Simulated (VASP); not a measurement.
Set up this calculation in VASP 6.6.1, as the native input.

| Quantity | Value |
| --- | --- |
| Task | single point |
| Functional | PBEsol |
| Potentials or basis | VASP PAW PBE potentials, release 64 (Au) |
| Cutoff | 500 eV |
| k mesh | 15 × 15 × 15 |
| Occupations | methfessel-paxton, width 0.1 eV |
| Spin | no spin polarisation |
| Dipole correction | no |
| Further INCAR settings | ALGO = Normal; EDIFF = 1e-06; NBANDS = 12 |

The structure of Au lies in POSCAR:

```
Au
1.0
   -1.6572690000      1.6572690000      1.6572690000
    1.6572690000     -1.6572690000      1.6572690000
    1.6572690000      1.6572690000     -1.6572690000
Au
1
Direct
    0.0000000000      0.0000000000      0.0000000000
```

This isn't the form of Au at room conditions, which is fcc.

The input as run:

INCAR

```
PREC     = Accurate       # precision mode
ENCUT    = 500            # plane-wave cutoff, eV
EDIFF    = 1E-6           # SCF threshold, eV
ISMEAR   = 1              # smearing method
SIGMA    = 0.1            # smearing width, eV
LREAL    = False          # projectors in reciprocal space
LASPH    = True           # aspherical terms in the spheres
NELM     = 120            # most SCF steps
ALGO     = Normal         # electronic algorithm
ISIF     = 2              # what is computed and relaxed
LWAVE    = False          # write WAVECAR
LCHARG   = False          # write CHGCAR
GGA      = PS             # functional
NBANDS   = 12             # bands
GGA_COMPAT= False
```

KPOINTS

```
Automatic mesh
0
Gamma
  15 15 15
```

Potentials or basis: VASP PAW PBE potentials, release 64 (Au).

Run with:

```bash
$ cat potpaw_PBE.64/Au/POTCAR > POTCAR
$ mpirun -np 1 vasp_std > vasp.out
```

Results of the run:

```yaml
Pressure: -9.4 GPa
Band_gap_on_the_k_mesh: zero (an odd number of electrons rules out a gap without spin polarisation)
```

Caveat: the cell stands under tension; the PAW data sets were made with another functional, which shifts forces and pressure a little; spin-orbit coupling is left out, which moves the levels of the heavy elements.

It took 29 s on 1 thread of Intel Xeon 8481C, on a shared host, peak memory 0.15 GiB.
